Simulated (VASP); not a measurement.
## CsDyPt: relaxation of cell and atoms with PBE

CsDyPt:

```
Cs Dy Pt
1.0
     5.32962    0.00000    0.00000
    -2.66481    4.61559    0.00000
     0.00000    0.00000    3.37033
Cs Dy Pt
1 1 1
Direct
  0.33333 0.66667 0.50000
  0.66667 0.33333 0.00000
  0.00000 0.00000 0.50000
```

The cell was generated, and may not be a known phase.

* Program: VASP 6.6.1
* Task: relaxation of cell and atoms
* Functional: PBE
* Potentials or basis: VASP PAW PBE potentials, release 64 (Cs_sv, Dy_3, Pt), 4f in core
* Cutoff: 500 eV
* k mesh: 12 × 12 × 14
* Occupations: gaussian, width 0.1 eV
* Spin: no spin polarisation
* Dipole correction: no
* Further INCAR settings: ALGO = Normal; EDIFF = 1e-07; IBRION = 2; EDIFFG = -0.01; NSW = 100; ISIF = 3

| Item | Value |
| --- | --- |
| Relaxed volume | 28.01 Å³/atom |
| Relaxed cell | a = 5.357 Å, b = 5.357 Å, c = 3.381 Å, α = 90.00°, β = 90.00°, γ = 120.00° |
| Space group after relaxing (to 0.1 Å) | P-6m2 (No. 187) |
| Energy gained by relaxing | 0.7 meV/atom |
| Ionic steps | 2 |
| Pressure after relaxing | 0.0 GPa |
| Band gap on the k mesh | zero (bands 14 and 15 overlap by 0.57 eV) |

The path:
```tsv
step	energy change (eV)	largest force (eV/Å)	pressure (GPa)	volume (Å³)
1	0.0000	0.0000	0.54	82.91
2	-0.0020	0.0000	0.00	84.03
```

Final structure:
```
Cs Dy Pt
1.0
     5.35708    0.00000    0.00000
    -2.67854    4.63937    0.00000
     0.00000    0.00000    3.38110
Cs Dy Pt
1 1 1
Direct
  0.33333 0.66667 0.50000
  0.66667 0.33333 0.00000
  0.00000 0.00000 0.50000
```

Levels at points of the mesh, in eV from the Fermi level:
```
           k point  band 11  band 12  band 13  band 14  band 15  band 16  band 17  band 18
(0.00, 0.00, 0.00)    -2.28    -1.91    -1.91    -0.61     0.07     0.07     1.58     2.36
(0.50, 0.00, 0.00)    -2.27    -1.96    -1.82    -1.55     0.02     0.39     1.49     2.74
(0.00, 0.00, 0.50)    -2.35    -2.35    -0.54    -0.33    -0.33     0.07     0.48     0.48
(0.50, 0.00, 0.50)    -2.74    -2.36    -1.13    -0.37     0.69     0.85     1.26     1.85
```

It took 7.5 min on 1 thread of Intel(R) Xeon(R) 6975P-C (Granite Rapids) (shared host), peak memory 0.41 GiB.

Caveat: spin-orbit coupling is left out, which moves the levels of the heavy elements; the 4f electrons are frozen in the core, so they carry no moment and show no levels. Spin polarisation is off, so any magnetic state and its effect on volume and gap are missing.
